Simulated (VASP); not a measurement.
# Cs4I: single point with PBE

Cs4I:

```
CELL_PARAMETERS angstrom
7.83398 0.00000 0.00000
0.00000 7.83398 0.00000
0.00000 0.00000 7.83398
ATOMIC_POSITIONS crystal
Cs 0.50000 0.50000 0.50000
Cs 0.50000 0.00000 0.00000
Cs 0.00000 0.50000 0.00000
Cs 0.00000 0.00000 0.50000
I 0.00000 0.00000 0.00000
```

The cell was generated, and may not be a known phase.

```
Program                : VASP 6.6.1
Task                   : single point
Functional             : PBE
Potentials or basis    : VASP PAW PBE potentials, release 64 (Cs_sv, I)
Cutoff                 : 520 eV
k mesh                 : 6 × 6 × 6
Occupations            : gaussian, width 0.1 eV
Spin                   : no spin polarisation
Dipole correction      : no
Further INCAR settings : ALGO = Fast; EDIFF = 1e-06; NBANDS = 30
```

The pressure is 0.0 GPa and the band gap on the k mesh is zero (an odd number of electrons rules out a gap without spin polarisation).

Levels at points of the mesh, in eV from the Fermi level:
```tsv
k point	band 17	band 18	band 19	band 20	band 21	band 22	band 23	band 24	band 25	band 26
(0.00, 0.00, 0.00)	-10.68	-3.86	-3.86	-3.86	-1.48	0.20	0.20	0.88	0.88	0.88
(0.50, 0.00, 0.00)	-10.66	-4.19	-3.88	-3.88	-0.77	-0.55	0.67	1.03	1.03	1.27
(0.50, 0.50, 0.00)	-10.65	-4.20	-4.20	-3.90	-0.29	0.06	0.06	0.32	1.18	1.18
(0.50, 0.50, 0.50)	-10.63	-4.22	-4.22	-4.22	-0.10	0.46	0.46	0.46	0.61	0.61
```

Wall time 12 min on 1 thread of Oxide Virtual Turin-like Processor, on a shared host, peak memory 0.61 GiB.

Caveat: spin-orbit coupling is left out, which moves the levels of the heavy elements.
